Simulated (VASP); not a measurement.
A run of VASP 6.6.1 is set up as follows.

File INCAR:

```
  ALGO = Normal
  DIPOL = 0.5 0.5 0.500
  EDIFF = 1E-6
  ENCUT = 520
  GGA_COMPAT = F
  IDIPOL = 3
  ISIF = 2
  ISMEAR = 0
  LASPH = T
  LCHARG = F
  LDIPOL = T
  LREAL = F
  LWAVE = F
  NBANDS = 11
  NELM = 120
  NELMDL = -8
  PREC = Accurate
  SIGMA = 0.1
```

Contents of KPOINTS:

```
k-points
0
Gamma
  21 21 1
```

File POSCAR:

```
C
1.0
    2.4520000000      0.0000000000      0.0000000000
   -1.2260000000      2.1234942901      0.0000000000
    0.0000000000      0.0000000000     28.0000000000
C
2
Direct
    0.3333333333      0.6666666667      0.5076607143
    0.6666666667      0.3333333333      0.4923392857
```

Potentials or basis: VASP PAW LDA potentials, release 64 (C).

Launch:

```bash
$ cat potpaw_LDA.64/C/POTCAR > POTCAR
$ mpirun -np 1 vasp_std > vasp.out
```

Task: Predict the largest force.

Result: 7.702 eV/Å.

Task: Predict the band gap on the k mesh.

Result: Zero (filled and empty bands touch).

Forces on the atoms (eV/Å):
```
C    0.000  0.000 -7.702
C    0.000  0.000  7.702
```

The LDA single point behind this (2 atoms in its input) took 2.4 min on one MPI rank of Intel Xeon 8481C. The host was shared with other jobs.
